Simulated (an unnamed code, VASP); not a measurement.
## SbBr in VASP and in the unnamed code

```xyz
2
Lattice="3.7812 0.0000 0.0000 0.0000 3.7812 0.0000 0.0000 0.0000 3.7812" Properties=species:S:1:pos:R:3 pbc="T T T"
Sb    1.8906    1.8906    1.8906
Br    0.0000    0.0000    0.0000
```

Alike in both runs: functional PBE; k mesh 14 × 14 × 14; occupations gaussian, width 0.1 eV; no spin polarisation.

The unnamed code relaxed the structure, and its values are those at the end. VASP's run is a single point on that final structure, the one shown.

|  | VASP | unnamed code |
| --- | --- | --- |
| version | VASP 6.6.1 | unnamed code |
| potentials or method | VASP PAW PBE potentials, release 64 (Sb, Br) | scalar-relativistic, plane waves, PAW |
| plane-wave cutoff (eV) | 500 | 420 |
| valence electrons in the cell | 12 | 22 |

|  | VASP | unnamed code | unnamed code less VASP |
| --- | --- | --- | --- |
| gap on the k mesh at the Fermi level (eV) | none | none | - |
| pressure (GPa) | -0.2 | 0.0 | +0.14 |

A gap of «none» marks a metal or a gap that the smearing closes. VASP's potentials hold 12 valence electrons a cell and the unnamed code's 22, so a difference there can come from the potentials and not from the codes.

Neither program's run includes spin-orbit coupling.

Time and hardware:

|  | VASP | unnamed code |
| --- | --- | --- |
| wall time | not given | 55 s |
| run on | 1 core | 1 thread |
| processor | Intel Xeon 8259CL | AMD EPYC 7571 |
| launch command | `mpirun -np 1 vasp_std > vasp.out` | `dft run input.yaml --threads 1 --pin off --max-ram 2560MiB --backend cpu --events-out ev --progress --plain --runs-dir out` |

Each run was timed once on a shared host, so it is rough. The unnamed code's time covers its whole relaxation, of 3 steps. The unnamed code was a development build.
